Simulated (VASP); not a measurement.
Set up this calculation in VASP 6.6.1, as the native input.

- Task: single point
- Functional: PBEsol
- Potentials or basis: VASP PAW PBE potentials, release 64 (Zn, S)
- Cutoff: 500 eV
- k mesh: 8 × 8 × 4
- Occupations: gaussian, width 0.05 eV
- Spin: no spin polarisation
- Dipole correction: no
- Further INCAR settings: ALGO = Normal; EDIFF = 1e-06; NBANDS = 26

The structure of ZnS lies in POSCAR:

```
ZnS
1.0
    3.7944289827      0.0000000000      0.0000000000
   -1.8972144914      3.2860718919      0.0000000000
    0.0000000000      0.0000000000      6.2272037112
Zn S
2 2
Direct
    0.3333333333      0.6666666667      0.0054009070
    0.6666666667      0.3333333333      0.5054009070
    0.3333333333      0.6666666667      0.3795990930
    0.6666666667      0.3333333333      0.8795990930
```

The input as run:

INCAR

```
SYSTEM = ZnS
PREC = Accurate ; ENCUT = 500
EDIFF = 1E-6 ; ISMEAR = 0
SIGMA = 0.05 ; LREAL = .False.
LASPH = .True. ; NELM = 120
ALGO = Normal ; ISIF = 2
LWAVE = .False. ; LCHARG = .True.
GGA = PS ; LELF = .True.
LVHAR = .True. ; NBANDS = 26
GGA_COMPAT = .False.
```

KPOINTS

```
Automatic mesh
0
Gamma
  8 8 4
  0 0 0
```

Potentials or basis: VASP PAW PBE potentials, release 64 (Zn, S).

Run with:

```sh
$ cat potpaw_PBE.64/Zn/POTCAR potpaw_PBE.64/S/POTCAR > POTCAR
$ mpirun -np 1 vasp_std > vasp.out
```

It gave:

```yaml
Pressure: -0.6 GPa
Band_gap_on_the_k_mesh: 2.12 eV
```

Caveat: the PAW data sets were made with another functional, which shifts forces and pressure a little.

Run time: 81 s on 1 thread of Intel Xeon 8259CL, on a shared host, peak memory 0.21 GiB.
